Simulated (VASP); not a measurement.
Wanted: the native input for a VASP 6.6.1 run.

* Task: single point
* Functional: PBEsol
* Potentials or basis: VASP PAW PBE potentials, release 64 (Hg, Te)
* Cutoff: 520 eV
* k mesh: 6 × 6 × 4
* Occupations: gaussian, width 0.02 eV
* Spin: no spin polarisation
* Dipole correction: no
* Further INCAR settings: ALGO = Normal; EDIFF = 1e-06; NBANDS = 36

The structure of HgTe lies in POSCAR:

```
HgTe
1.0
    4.6554375016      0.0000000000      0.0000000000
   -2.3277187508      4.0317271421      0.0000000000
    0.0000000000      0.0000000000     10.4231886400
Hg Te
3 3
Direct
    0.3161415300      0.3161415300      0.0000000000
    0.0000000000      0.6838584700      0.6666666667
    0.6838584700      0.0000000000      0.3333333333
    0.4855709500      0.4855709500      0.5000000000
    0.0000000000      0.5144290500      0.1666666667
    0.5144290500      0.0000000000      0.8333333333
```

One way to write it, as run:

INCAR

```
SYSTEM = HgTe
PREC     = Accurate       ! precision mode
ENCUT    = 520            ! plane-wave cutoff, eV
EDIFF    = 1E-6           ! SCF threshold, eV
ISMEAR   = 0              ! smearing method
SIGMA    = 0.02           ! smearing width, eV
LREAL    = .False.        ! projectors in reciprocal space
LASPH    = .True.         ! aspherical terms in the spheres
NELM     = 80             ! most SCF steps
ALGO     = Normal         ! electronic algorithm
ISIF     = 2              ! what is computed and relaxed
LWAVE    = .False.        ! write WAVECAR
LCHARG   = .False.        ! write CHGCAR
GGA      = PS             ! functional
NBANDS   = 36             ! bands
```

KPOINTS

```
Automatic mesh
0
Gamma
  6 6 4
  0 0 0
```

Potentials or basis: VASP PAW PBE potentials, release 64 (Hg, Te).

The run is started by

```bash
$ cat potpaw_PBE.64/Hg/POTCAR potpaw_PBE.64/Te/POTCAR > POTCAR
$ mpirun -np 1 vasp_std > vasp.out
```

Results of the run:

```yaml
Pressure: -1.6 GPa
Largest_force: 0.039 eV/Å
Band_gap_on_the_k_mesh: 0.59 eV, indirect (least direct gap 0.77 eV)
```

Caveat: the PAW data sets were made with another functional, which shifts forces and pressure a little; spin-orbit coupling is left out, which moves the levels of the heavy elements.

It took 4.3 min on 1 thread of AMD EPYC 7571 (shared host), peak memory 0.35 GiB.
